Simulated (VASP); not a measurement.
Input of a VASP 6.6.1 run:

File INCAR:

```
SYSTEM = HgBr
PREC     = Accurate       ! precision mode
ENCUT    = 410            ! plane-wave cutoff, eV
EDIFF    = 1E-6           ! SCF threshold, eV
ISMEAR   = 0              ! smearing method
SIGMA    = 0.01           ! smearing width, eV
LREAL    = .False.        ! projectors in reciprocal space
LASPH    = .True.         ! aspherical terms in the spheres
NELM     = 120            ! most SCF steps
ALGO     = Normal         ! electronic algorithm
ISIF     = 2              ! what is computed and relaxed
LWAVE    = .False.        ! write WAVECAR
LCHARG   = .True.         ! write CHGCAR
GGA      = PE             ! functional
LELF     = .True.         ! ELF
LVHAR    = .True.       
NBANDS   = 35             ! bands
GGA_COMPAT= .False.      
NELMDL   = -8
```

Contents of KPOINTS:

```
Automatic mesh
0
Gamma
  1 1 1
  0 0 0
```

File POSCAR:

```
HgBr
1.0
   13.8900000000      0.0000000000      0.0000000000
    0.0000000000      9.0000000000      0.0000000000
    0.0000000000      0.0000000000     13.4700000000
Hg Br
2 2
Direct
    0.4998862500      0.5000000000      0.6651618400
    0.4998862500      0.5000000000      0.3340757200
    0.6757991400      0.5000000000      0.6660504800
    0.3239740800      0.5000000000      0.6660504800
```

Potentials or basis: VASP PAW PBE potentials, release 64 (Hg_sv_GW, Br).

Command:

```bash
$ cat potpaw_PBE.64/Hg_sv_GW/POTCAR potpaw_PBE.64/Br/POTCAR > POTCAR
$ mpirun -np 1 vasp_gam > vasp.out
```

Task: Estimate the gap between the frontier levels.

Result: 3.26 eV.

Task: Estimate the largest force.

Result: 0.344 eV/Å.

Forces in eV/Å, atoms in the order of the input:
```
Hg   0.000  0.000 -0.013
Hg   0.000  0.000  0.024
Br  -0.344  0.000 -0.005
Br   0.344  0.000 -0.005
```

Caveat: spin-orbit coupling is left out, which moves the levels of the heavy elements.

Time and hardware: the PBE single point behind this (4 atoms in its input) took 1.8 min of wall time on one MPI rank of AMD EPYC 7R13 (Zen 3). The host was shared, so the time is rough.
